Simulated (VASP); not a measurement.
Input of a VASP 6.6.1 run:

INCAR

```
  ALGO = Normal
  EDIFF = 1E-6
  ENCUT = 520
  GGA = PE
  ISIF = 2
  ISMEAR = 0
  LASPH = True
  LCHARG = False
  LREAL = False
  LWAVE = False
  NBANDS = 20
  NELM = 60
  PREC = Accurate
  SIGMA = 0.1
```

Contents of KPOINTS:

```
k-points
0
Gamma
  6 6 6
```

The input POSCAR:

```
Ba2Br
1.0
    2.2432773618      1.2951567887      8.3608399461
   -2.2432773618      1.2951567887      8.3608399461
    0.0000000000     -2.5903135774      8.3608399461
Ba Br
2 1
Direct
    0.7586441411      0.7586441411      0.7586441411
    0.2413558589      0.2413558589      0.2413558589
    0.0000000000      0.0000000000      0.0000000000
```

Potentials or basis: VASP PAW PBE potentials, release 64 (Ba_sv, Br).

Command:

```bash
$ cat potpaw_PBE.64/Ba_sv/POTCAR potpaw_PBE.64/Br/POTCAR > POTCAR
$ mpirun -np 1 vasp_std > vasp.out
```

Q: Estimate the pressure.

A: 0.2 GPa.

Q: What does it give for the largest force?

A: 0.043 eV/Å.

Q: Predict the band gap on the k mesh.

A: Zero (an odd number of electrons rules out a gap without spin polarisation).

Forces in eV/Å, atoms in the order of the input:
```
Ba   0.000  0.000  0.043
Ba   0.000  0.000 -0.043
Br   0.000  0.000  0.000
```

Caveat: spin-orbit coupling is left out, which moves the levels of the heavy elements.

Time and hardware: the PBE single point behind this (3 atoms in its input) needed 3.1 min of wall time on one MPI rank of Intel Xeon 6975P-C (Granite Rapids). The host was shared with other jobs, which can slow a run.
